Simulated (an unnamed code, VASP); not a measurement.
# One calculation of Tl2Zn, two programs

File INCAR:

```
PREC = Accurate
ENCUT = 500
EDIFF = 1E-6
ISMEAR = 0
SIGMA = 0.1
LREAL = F
LASPH = T
NELM = 120
ALGO = Normal
ISIF = 2
LWAVE = F
LCHARG = F
GGA = PE
NBANDS = 26
GGA_COMPAT = F
```

The input KPOINTS:

```
Automatic mesh
0
Gamma
  6 6 4
```

POSCAR

```
Tl2Zn
1.0
    3.5815695575      0.0000000000      0.0000000000
   -1.7907847788      3.1017302222      0.0000000000
    0.0000000000      0.0000000000      7.4277999592
Zn Tl
1 2
Direct
    0.0000000000      0.0000000000      0.5000000000
    0.6666666667      0.3333333333      0.2105207872
    0.6666666667      0.3333333333      0.7894792128
```

Input for the unnamed code:

```yaml
crystal:
  lattice:
    - [3.5815695575, 0.0, 0.0]
    - [-1.7907847788, 3.1017302222, 0.0]
    - [0.0, 0.0, 7.4277999592]
  atoms:
    - { symbol: Zn, position: [0.0, 0.0, 0.5] }
    - { symbol: Tl, position: [0.6666666667, 0.3333333333, 0.2105207872] }
    - { symbol: Tl, position: [0.6666666667, 0.3333333333, 0.7894792128] }
basis:
  ecutwfc: 420
kpoints:
  mp_grid: { grid: [6, 6, 4] }
hamiltonian:
  xc: pbe
scf:
  occupations: { method: gaussian, width: 0.1 }
  lower_state_search: "off"
output:
  forces: true
  stress: true
  eigenvalues: true
```

Alike in both runs: task single point; functional PBE; k mesh 6 × 6 × 4; occupations gaussian, width 0.1 eV; no spin polarisation.

```csv
,VASP,unnamed code
version,VASP 6.6.1,unnamed code
potentials or method,"VASP PAW PBE potentials, release 64 (Zn, Tl_d)","scalar-relativistic, plane waves, PAW"
plane-wave cutoff (eV),500,420
valence electrons in the cell,38,38
```

|  | VASP | unnamed code | unnamed code less VASP |
| --- | --- | --- | --- |
| gap on the k mesh at the Fermi level (eV) | none | none | - |
| pressure (GPa) | 0.5 | 0.5 | 0.00 |
| traceless stress, the component that is largest in VASP (GPa) | 0.91 | 0.90 | -0.013 |
| rms of the force components (eV/Å) | 0.045 | 0.043 | -0.0019 |

Atom by atom the forces differ by 0.002 eV/Å (rms over components). A gap of «none» marks a metal or a gap that the smearing closes.

Spin-orbit coupling is off throughout.

Run times:

- unnamed code: 1.8 s of wall time on 1 thread of an Intel Xeon 6975P-C (Granite Rapids), started by `dft run input.yaml --threads 1 --pin off --max-ram 2560MiB --backend cpu --events-out ev --progress --plain --runs-dir out`.

Each time is that of a single run on a shared host, so it is rough. A time includes anything else that the run computed. The unnamed code was a development build.
